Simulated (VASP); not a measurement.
# ZnSe in VASP: a series of runs

ZnSe is run at these levels: PBE+D3(BJ); tasks: single point.

All numbers are computed with VASP 6.6.1; they aren't measurements. Logs are shortened: lines on timing, memory, paths and dates and some standing lists are left out, and cuts for length are marked.

### Step 1. The cell of the first run

The cell holds a sheet with vacuum, 4 atoms: a = 4.183 Å, b = 4.183 Å, c = 19.000 Å, α = 90.00°, β = 90.00°, γ = 120.00°.

### Step 2. Single point, PBE+D3(BJ)

File INCAR:

```
PREC = Accurate
ENCUT = 520
EDIFF = 1E-6
ISMEAR = 0
SIGMA = 0.1
LREAL = False
LASPH = True
NELM = 80
ALGO = Normal
ISIF = 2
LWAVE = False
LCHARG = False
LDIPOL = True
IDIPOL = 3
DIPOL = 0.5 0.5 0.500
GGA = PE
IVDW = 12
NBANDS = 26
```

File KPOINTS:

```
regular mesh
0
Gamma
  6 6 1
```

File POSCAR:

```
ZnSe
1.0
    4.1828271500      0.0000000000      0.0000000000
   -2.0914130400      3.6224340400      0.0000000000
    0.0000000000      0.0000000000     19.0000000000
Zn Se
2 2
Direct
    0.3333333300      0.6666666700      0.4005263200
    0.6666666700      0.3333333300      0.5994736800
    0.0000000000      0.0000000000      0.3907665200
    0.0000000000      0.0000000000      0.6092334800
```

Potentials or basis: VASP PAW PBE potentials, release 64 (Zn, Se).

Command:

```console
$ cat potpaw_PBE.64/Zn/POTCAR potpaw_PBE.64/Se/POTCAR > POTCAR
$ mpirun -np 1 vasp_std > vasp.out
```

OUTCAR:

```text
PREC = Accurate
   ENCUT = 520
   EDIFF = 1E-6
   ISMEAR = 0
   LREAL = False
   LASPH = True
   NELM = 80
   ISIF = 2
   GGA = PE
   IVDW = 12
 IVDW          = 12

 ion  position               nearest neighbor table
   1  0.333  0.667  0.401-   3 2.42   3 2.42   3 2.42
   2  0.667  0.333  0.599-   4 2.42   4 2.42   4 2.42
   3  0.000  0.000  0.391-   1 2.42   1 2.42   1 2.42
   4  0.000  0.000  0.609-   2 2.42   2 2.42   2 2.42

  LATTYP: Found a hexagonal cell.
 ALAT       =     4.1828271500
 C/A-ratio  =     4.5423822976

  Lattice vectors:

 A1 = (   4.1828271500,   0.0000000000,   0.0000000000)
 A2 = (  -2.0914130400,   3.6224340400,   0.0000000000)
 A3 = (   0.0000000000,   0.0000000000,  19.0000000000)

Analysis of symmetry for initial positions (statically):
=====================================================================
 Subroutine PRICEL returns:
 Original cell was already a primitive cell.

 Routine SETGRP: Setting up the symmetry group for a
 hexagonal supercell.

 Subroutine GETGRP returns: Found 12 space group operations
 (whereof 12 operations were pure point group operations)
 out of a pool of 24 trial point group operations.

The static configuration has the point symmetry D_3d.

Analysis of symmetry for dynamics (positions and initial velocities):
=====================================================================
 Subroutine PRICEL returns:
 Original cell was already a primitive cell.

 Routine SETGRP: Setting up the symmetry group for a
 hexagonal supercell.

 Subroutine GETGRP returns: Found 12 space group operations
 (whereof 12 operations were pure point group operations)
 out of a pool of 24 trial point group operations.

The dynamic configuration has the point symmetry D_3d.

 Subroutine INISYM returns: Found 12 space group operations
 (whereof 12 operations are pure point group operations),
 and found     1 'primitive' translations

----------------------------------------------------------------------------------------

                                     Primitive cell

  volume of cell :     287.8883

  direct lattice vectors                    reciprocal lattice vectors
     4.182827150  0.000000000  0.000000000     0.239072753  0.138028703  0.000000000
    -2.091413040  3.622434040  0.000000000     0.000000000  0.276057477  0.000000000
     0.000000000  0.000000000 19.000000000     0.000000000  0.000000000  0.052631579

  length of vectors
     4.182827150  4.182826422 19.000000000     0.276057429  0.276057477  0.052631579

  position of ions in fractional coordinates (direct lattice)
     0.333333330  0.666666670  0.400526320
     0.666666670  0.333333330  0.599473680
[... 72 lines left out ...]
   TEBEG  =    0.0;   TEEND  =   0.0 temperature during run
   PSTRESS=    0.0 pullay stress
   NELECT =      36.0000    total number of electrons
   NUPDOWN=      -1.0000    fix difference up-down
   EMIN   =  10.00;   EMAX   =-10.00  energy-range for DOS
   EFERMI =   0.00;   METHOD = LEGACY
   ISMEAR =     0;   SIGMA  =   0.10  broadening in eV -4-tet -1-fermi 0-gaus
   EFERMI_NEDOS =   21; number of points for ismear=-14 and -15
   IALGO  =     38    algorithm
   IMIX   =      4    mixing-type and parameters
     AMIX     =   0.40;   BMIX     =  1.00
     AMIX_MAG =   1.60;   BMIX_MAG =  1.00
  volume/ion in A,a.u.               =      71.97       485.69
  Fermi-wavevector in a.u.,A,eV,Ry     =   0.818655  1.547034  9.118574  0.670196
  Thomas-Fermi vector in A             =   1.929321
   LORBIT       =      0    0 simple, 1 ext, 2 COOP (PROOUT), +10 PAW based schemes
   GGA     = PE    functional components
   LHFCALC =     F    Hartree Fock is set to
   AEXX    =    0.0000 exact exchange contribution
   IVDW    =    12    specifies the selected vdW correction
   LEPSILON=     F    determine dielectric tensor
   LRPA    =     F    only Hartree local field effects (RPA)
 non-spin polarized calculation
 Gauss-broadening in eV      SIGMA  =   0.10
  energy-cutoff  :      520.00
  volume of cell :      287.89
 maximum number of plane-waves:      7794
 NGX is ok and might be reduce to    32

 number of electron      36.0000014 magnetization

 dipolmoment           0.000000      0.000000      0.000000 electrons x Angstroem

 Free energy of the ion-electron system (eV)
  ---------------------------------------------------
  ext. energy  EPLUGINS =         0.00000000
  ---------------------------------------------------
  free energy    TOTEN  =       -10.97211393 eV

  energy without entropy =      -10.97211393  energy(sigma->0) =      -10.97211393

 E-fermi :  -3.0624     XC(G=0):  -3.7634

 val. band max:       -3.4935233775   @ k =   0.3333   0.3333   0.0000
 cond. band min:      -2.6058671202   @ k =   0.0000   0.0000   0.0000
 fundamental gap:      0.8876562572
 Fermi energy:        -3.0624373081

 k-point     1 :       0.0000    0.0000    0.0000
  band No.  band energies     occupation
      1     -15.8448      2.00000
      2     -15.7630      2.00000
      3     -10.0868      2.00000
      4     -10.0868      2.00000
      5     -10.0829      2.00000
      6     -10.0829      2.00000
[... 192 lines left out ...]
     25       4.0612      0.00000
     26       4.6160      0.00000

------------------------ aborting loop because EDIFF is reached ----------------------------------------

 vacuum level on the upper side and lower side of the slab       (xc-potential included)        -0.005        -0.005

 Edisp (eV)   -0.70333

 E8    (eV) :    -0.3026

  FORCE on cell =-STRESS in cart. coord.  units (eV):
  Direction    XX          YY          ZZ          XY          YZ          ZX
  --------------------------------------------------------------------------------------
  -------------------------------------------------------------------------------------
  Total      -3.47521    -3.47521     0.11624    -0.00000     0.00000    -0.00000
  in kB     -19.34051   -19.34051     0.64692    -0.00000     0.00000    -0.00000
  external pressure =      -12.68 kB  Pullay stress =        0.00 kB

 VOLUME and BASIS-vectors are now :
 -----------------------------------------------------------------------------
  energy-cutoff  :      520.00
  volume of cell :      287.89
      direct lattice vectors                 reciprocal lattice vectors
     4.182827150  0.000000000  0.000000000     0.239072753  0.138028703  0.000000000
    -2.091413040  3.622434040  0.000000000     0.000000000  0.276057477  0.000000000
     0.000000000  0.000000000 19.000000000     0.000000000  0.000000000  0.052631579

 POSITION                                       TOTAL-FORCE (eV/Angst)
 -----------------------------------------------------------------------------------
      0.00000      2.41496      7.61000         0.000000      0.000000     -0.002087
      2.09141      1.20748     11.39000        -0.000000      0.000000      0.002087
      0.00000      0.00000      7.42456        -0.000000     -0.000000     -0.029190
      0.00000      0.00000     11.57544         0.000000      0.000000      0.029190
 -----------------------------------------------------------------------------------
    total drift:                                0.000000     -0.000000      0.000000

  FREE ENERGIE OF THE ION-ELECTRON SYSTEM (eV)
  ---------------------------------------------------
  free  energy   TOTEN  =       -11.6754402826 eV

  energy  without entropy=      -11.6754402826  energy(sigma->0) =      -11.67544028

 vacuum level on the upper side and lower side of the slab         2.336         2.336
```

It took 65 s on 1 thread of Intel Xeon Platinum 8488C (Sapphire Rapids), shared host; peak memory 0.38 GiB.

Results:

- Free energy: -11.6754 eV
- Largest force: 0.029 eV/Å
- Band gap on the k mesh: 0.89 eV (least direct gap 1.34 eV)
- Dispersion energy per atom: -0.176 eV

Forces in eV/Å, atoms in the order of the input:
```
Zn   0.000  0.000 -0.002
Zn   0.000  0.000  0.002
Se   0.000  0.000 -0.029
Se   0.000  0.000  0.029
```

(Part 1 of 2 ends here.)
